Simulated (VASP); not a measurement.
# Si6Sn (P3m1) in VASP: single point with PBE

Aim: the single point of Si6Sn with PBE.

Everything below comes from runs of VASP 6.6.1. Logs are shortened: lines on timing, memory, paths and dates and some standing lists are left out, and cuts for length are marked.

## (1) The cell of the first run

The structure is trigonal, space group P3m1 (No. 156). Conventional cell: a = 4.861 Å, b = 4.861 Å, c = 9.198 Å, α = 90.00°, β = 90.00°, γ = 120.00°. Si (site symmetry 3m) has 1 Si at 2.23 Å and 3 Sn at 2.84 Å within 2.9 Å. Within 3.2 Å of Si (site symmetry m) lie 6 Si at 2.37 to 3.17 Å. Within 2.9 Å of Si (site symmetry 3m) lie 4 Si at 2.22 to 2.40 Å. Si (site symmetry 3m) has 2 Si at 2.22 to 2.23 Å within 2.9 Å. Within 3.7 Å of Sn (site symmetry 3m) lie 9 Si at 2.84 to 3.40 Å.

The cell was generated, and may not be a known phase.

## (2) Single point, PBE

The input, INCAR:

```
SYSTEM = Si6Sn
PREC     = Accurate       ! precision mode
ENCUT    = 500            ! plane-wave cutoff, eV
EDIFF    = 1E-6           ! SCF threshold, eV
ISMEAR   = 0              ! smearing method
SIGMA    = 0.2            ! smearing width, eV
LREAL    = .FALSE.        ! projectors in reciprocal space
LASPH    = .TRUE.         ! aspherical terms in the spheres
NELM     = 120            ! most SCF steps
ALGO     = Normal         ! electronic algorithm
ISIF     = 2              ! what is computed and relaxed
LWAVE    = .FALSE.        ! write WAVECAR
LCHARG   = .FALSE.        ! write CHGCAR
GGA      = PE             ! functional
NBANDS   = 28             ! bands
GGA_COMPAT= .FALSE.
```

The input, KPOINTS:

```
Automatic mesh
0
G
  5 5 2
  0 0 0
```

The input, POSCAR:

```
Si6Sn
1.0
    4.8608371689      0.0000000000      0.0000000000
   -2.4304185845      4.2096084720      0.0000000000
    0.0000000000      0.0000000000      9.1980673109
Si Sn
6 1
Direct
    0.3333333333      0.6666666667      0.3772547901
    0.1626739596      0.8373260404      0.6842009996
    0.1626739596      0.3253479191      0.6842009996
    0.6746520809      0.8373260404      0.6842009996
    0.3333333333      0.6666666667      0.8932832657
    0.3333333333      0.6666666667      0.1350362319
    0.6666666667      0.3333333333      0.4255179235
```

Potentials or basis: VASP PAW PBE potentials, release 64 (Si, Sn_d).

Launch:

```console
cat potpaw_PBE.64/Si/POTCAR potpaw_PBE.64/Sn_d/POTCAR > POTCAR
mpirun -np 1 vasp_std > vasp.out
```

OUTCAR:

```text
SYSTEM = Si6Sn
   PREC = Accurate
   ENCUT = 500
   EDIFF = 1E-6
   ISMEAR = 0
   LREAL = .FALSE.
   LASPH = .TRUE.
   NELM = 120
   ISIF = 2
   GGA = PE

 ion  position               nearest neighbor table
   1  0.333  0.667  0.377-   6 2.23   7 2.84   7 2.84   7 2.84
   2  0.163  0.837  0.684-   4 2.37   3 2.37   5 2.40   4 2.49   3 2.49   7 3.40   7 3.40
   3  0.163  0.325  0.684-   4 2.37   2 2.37   5 2.40   4 2.49   2 2.49   7 3.40   7 3.40
   4  0.675  0.837  0.684-   2 2.37   3 2.37   5 2.40   2 2.49   3 2.49   7 3.40   7 3.40
   5  0.333  0.667  0.893-   6 2.22   2 2.40   4 2.40   3 2.40
   6  0.333  0.667  0.135-   5 2.22   1 2.23
   7  0.667  0.333  0.426-   1 2.84   1 2.84   1 2.84   3 3.40   3 3.40   2 3.40   2 3.40   4 3.40
                             4 3.40

  LATTYP: Found a hexagonal cell.
 ALAT       =     4.8608371689
 C/A-ratio  =     1.8922804841

  Lattice vectors:

 A1 = (   4.8608371689,   0.0000000000,   0.0000000000)
 A2 = (  -2.4304185845,   4.2096084720,   0.0000000000)
 A3 = (   0.0000000000,   0.0000000000,   9.1980673109)

Analysis of symmetry for initial positions (statically):
=====================================================================
 Subroutine PRICEL returns:
 Original cell was already a primitive cell.

 Routine SETGRP: Setting up the symmetry group for a
 hexagonal supercell.

 Subroutine GETGRP returns: Found  6 space group operations
 (whereof  6 operations were pure point group operations)
 out of a pool of 24 trial point group operations.

The static configuration has the point symmetry C_3v.

Analysis of symmetry for dynamics (positions and initial velocities):
=====================================================================
 Subroutine PRICEL returns:
 Original cell was already a primitive cell.

 Routine SETGRP: Setting up the symmetry group for a
 hexagonal supercell.

 Subroutine GETGRP returns: Found  6 space group operations
 (whereof  6 operations were pure point group operations)
 out of a pool of 24 trial point group operations.

The dynamic configuration has the point symmetry C_3v.

 Subroutine INISYM returns: Found  6 space group operations
[... 90 lines left out ...]
   ENCUT  =  500.0 eV  36.75 Ry    6.06 a.u.   8.86  8.86 16.77*2*pi/ulx,y,z
   NELM   =    120;   NELMIN=  2; NELMDL= -5     # of ELM steps
   EDIFF  = 0.1E-05   stopping-criterion for ELM
   LREAL  =      F    real-space projection
   EDIFFG = 0.1E-04   stopping-criterion for IOM
   NSW    =      0    number of steps for IOM
   IBRION =     -1    ionic relax: 0-MD 1-quasi-New 2-CG
   NFREE  =      0    steps in history (QN), initial steepest desc. (CG)
   ISIF   =      2    stress and relaxation
   ISYM   =      2    0-nonsym 1-usesym 2-fastsym
   POTIM  = 0.5000    time-step for ionic-motion
   TEBEG  =    0.0;   TEEND  =   0.0 temperature during run
   PSTRESS=    0.0 pullay stress
   NELECT =      38.0000    total number of electrons
   NUPDOWN=      -1.0000    fix difference up-down
   EMIN   =  10.00;   EMAX   =-10.00  energy-range for DOS
   EFERMI =   0.00;   METHOD = LEGACY
   ISMEAR =     0;   SIGMA  =   0.20  broadening in eV -4-tet -1-fermi 0-gaus
   EFERMI_NEDOS =   21; number of points for ismear=-14 and -15
   IALGO  =     38    algorithm
   IMIX   =      4    mixing-type and parameters
     AMIX     =   0.40;   BMIX     =  1.00
     AMIX_MAG =   1.60;   BMIX_MAG =  1.00
  volume/ion in A,a.u.               =      26.89       181.45
  Fermi-wavevector in a.u.,A,eV,Ry     =   0.960402  1.814896 12.549625  0.922371
  Thomas-Fermi vector in A             =   2.089683
   LORBIT       =      0    0 simple, 1 ext, 2 COOP (PROOUT), +10 PAW based schemes
   GGA     = PE    functional components
   LHFCALC =     F    Hartree Fock is set to
   AEXX    =    0.0000 exact exchange contribution
   IVDW    =     0    specifies the selected vdW correction
   LEPSILON=     F    determine dielectric tensor
   LRPA    =     F    only Hartree local field effects (RPA)
 non-spin polarized calculation
 Gauss-broadening in eV      SIGMA  =   0.20
  energy-cutoff  :      500.00
  volume of cell :      188.21
 maximum number of plane-waves:      4801
 NGX is ok and might be reduce to    36

 number of electron      37.9999999 magnetization

 Free energy of the ion-electron system (eV)
  ---------------------------------------------------
  ext. energy  EPLUGINS =         0.00000000
  ---------------------------------------------------
  free energy    TOTEN  =       -30.52166201 eV

  energy without entropy =      -30.45132627  energy(sigma->0) =      -30.48649414

 E-fermi :   4.0218     XC(G=0):  -8.3627

 val. band max:        3.9925901812   @ k =   0.2000   0.2000   0.0000
 cond. band min:       4.0232379284   @ k =   0.2000   0.2000   0.5000
 fundamental gap:      0.0306477472
 Fermi energy:         4.0217520321

 k-point     1 :       0.0000    0.0000    0.0000
  band No.  band energies     occupation
      1     -17.6566      2.00000
      2     -17.6285      2.00000
      3     -17.6285      2.00000
      4     -17.5854      2.00000
      5     -17.5854      2.00000
      6      -8.4656      2.00000
[... 299 lines left out ...]
     27       7.9215      0.00000
     28       8.7293      0.00000

------------------------ aborting loop because EDIFF is reached ----------------------------------------

  FORCE on cell =-STRESS in cart. coord.  units (eV):
  Direction    XX          YY          ZZ          XY          YZ          ZX
  --------------------------------------------------------------------------------------
  -------------------------------------------------------------------------------------
  Total        0.7819933      0.7819933      0.2378139     -0.0000000      0.0000000     -0.0000000
  in kB        6.6567806      6.6567806      2.0244096     -0.0000000      0.0000000     -0.0000000
  external PRESSURE =       5.1126569 kB  Pullay stress =       0.0000000 kB

 VOLUME and BASIS-vectors are now :
 -----------------------------------------------------------------------------
  energy-cutoff  :      500.00
  volume of cell :      188.21
      direct lattice vectors                 reciprocal lattice vectors
     4.860837169  0.000000000  0.000000000     0.205725879  0.118775892  0.000000000
    -2.430418584  4.209608472  0.000000000     0.000000000  0.237551783  0.000000000
     0.000000000  0.000000000  9.198067311     0.000000000  0.000000000  0.108718491

 POSITION                                       TOTAL-FORCE (eV/Angst)
 -----------------------------------------------------------------------------------
     -0.00000      2.80641      3.47001         0.000000     -0.000000     -0.012102
     -1.24432      3.52481      6.29333         0.008698     -0.005022      0.007065
      0.00000      1.36959      6.29333        -0.000000      0.010043      0.007065
      1.24432      3.52481      6.29333        -0.008698     -0.005022      0.007065
     -0.00000      2.80641      8.21648         0.000000     -0.000000     -0.003551
     -0.00000      2.80641      1.24207         0.000000     -0.000000     -0.004783
      2.43042      1.40320      3.91394         0.000000      0.000000     -0.000758
 -----------------------------------------------------------------------------------
    total drift:                               -0.000000     -0.000000     -0.000165

  FREE ENERGIE OF THE ION-ELECTRON SYSTEM (eV)
  ---------------------------------------------------
  free  energy   TOTEN  =       -30.5216620080 eV

  energy  without entropy=      -30.4513262656  energy(sigma->0) =      -30.48649414
```

stdout:

```text
POSCAR found type information on POSCAR SiSn
 POSCAR found :  2 types and       7 ions
 scaLAPACK will be used
 LDA part: xc-table for (Slater+PW92), standard interpolation
 POSCAR, INCAR and KPOINTS ok, starting setup
 FFT: planning ... GRIDC
 FFT: planning ... GRID_SOFT
 FFT: planning ... GRID
 WAVECAR not read
 entering main loop
```

It took 56 s on 1 thread of Intel Xeon 8481C, shared host; peak memory 0.29 GiB.

What came out:

* Free energy: -30.5217 eV
* Pressure: 0.5 GPa
* Largest force: 0.012 eV/Å
* Band gap on the k mesh: zero (bands 19 and 20 overlap by 0.59 eV)

Forces on the atoms (eV/Å):
```
Si   0.000  0.000 -0.012
Si   0.009 -0.005  0.007
Si   0.000  0.010  0.007
Si  -0.009 -0.005  0.007
Si   0.000  0.000 -0.004
Si   0.000  0.000 -0.005
Sn   0.000  0.000 -0.001
```

Levels at points of the mesh, in eV from the Fermi level:
```
           k point  band 17  band 18  band 19  band 20  band 21  band 22
(0.00, 0.00, 0.00)    -1.55    -1.55    -0.39    -0.39     0.73     1.22
(0.00, 0.00, 0.50)    -1.80    -1.28     0.01     0.37     0.37     0.94
```

Caveat: semilocal functionals underestimate gaps, and a narrow one can read as zero; spin-orbit coupling is left out, which moves the levels of the heavy elements.

The gap in the log of VASP goes by the Fermi energy; the results here count the filled bands.